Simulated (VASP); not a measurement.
A run of VASP 6.6.1 is set up as follows.

The input INCAR:

```
  PREC = Accurate
  ENCUT = 520
  EDIFF = 1E-6
  ISMEAR = -1
  SIGMA = 0.01
  LREAL = F
  LASPH = T
  NELM = 120
  ALGO = Normal
  ISIF = 2
  LWAVE = F
  LCHARG = F
  GGA = PE
  NBANDS = 102
  NELECT = 168.0
  GGA_COMPAT = F
```

Contents of KPOINTS:

```
Automatic mesh
0
Gamma
  1 1 1
```

The input POSCAR:

```
Hf8O15
1.0
    0.0000000000      5.0697034800      5.1017273300
    5.2943205200      0.0000000000      5.1017273300
    5.2943205200      5.0697034800      0.0000000000
Hf O
8 15
Direct
    0.2403487345      0.0058772824      0.0263408274
    0.7527481701      0.5167165780      0.5160331354
    0.2298036184      0.4856603341      1.0140803730
    0.7734354621      0.9816067855      0.4861318923
    0.2279659007      0.0161917971      0.5100457039
    0.7203825602      0.5414957378      0.0198514623
    0.2446645986      0.4855919907      0.4670452704
    0.7421210724      1.0075914117      0.9599534244
    0.0328543907      0.3212405821      0.0532346679
    0.5461286033      0.8347980014      0.5341531176
    0.8968849724      0.9803335421      0.1547962592
    0.1076934761      0.3882705056      0.3600861504
    0.6039852282      0.8900264089      0.8517650005
    0.3540913990      0.6353903341      0.1086307325
    0.8600597613      0.1488940041      0.6048578673
    0.1371049154      0.8294318438      0.4166168182
    0.5223644912      0.3864104589      0.7967171920
    0.3958671257      0.0844880249      0.1605989499
    0.8854107597      0.5602960614      0.6784929344
    0.2266228126      0.1595118968      0.7085675824
    0.7392891171      0.6646769392      0.1962845350
    0.0831032218      0.7851703478      0.8238965698
    0.5832076290      0.3084733068      0.3590697682
```

Potentials or basis: VASP PAW PBE potentials, release 64 (Hf_pv, O).

The run is started by

```console
$ cat potpaw_PBE.64/Hf_pv/POTCAR potpaw_PBE.64/O/POTCAR > POTCAR
$ mpirun -np 1 vasp_gam > vasp.out
```

What does it give for the largest force?

0.297 eV/Å.

Forces in eV/Å, atoms in the order of the input:
```
Hf   0.012 -0.054  0.022
Hf   0.012  0.048  0.038
Hf   0.027  0.050 -0.030
Hf   0.018 -0.051 -0.026
Hf   0.061 -0.009 -0.011
Hf   0.119  0.021  0.103
Hf  -0.149 -0.151 -0.069
Hf  -0.101 -0.089 -0.099
O   -0.034 -0.042  0.047
O   -0.053 -0.026 -0.007
O    0.024 -0.025  0.000
O   -0.008  0.010  0.016
O    0.014  0.069  0.009
O    0.054  0.038 -0.017
O   -0.026  0.039 -0.002
O   -0.008 -0.041 -0.012
O    0.110  0.262  0.084
O   -0.013 -0.018 -0.060
O   -0.020 -0.051  0.034
O   -0.003  0.002  0.015
O   -0.037 -0.010 -0.034
O    0.008  0.038  0.037
O   -0.007 -0.010 -0.038
```

Caveat: the k points lie up to 1.06 Å⁻¹ apart; the cell carries a net charge on a neutralising background, which shifts energy and pressure.

Cost: the PBE single point behind this (23 atoms in its input) took 73 s (wall time) on one MPI rank of AMD EPYC 9R45 (Zen 5). The host was shared with other jobs.
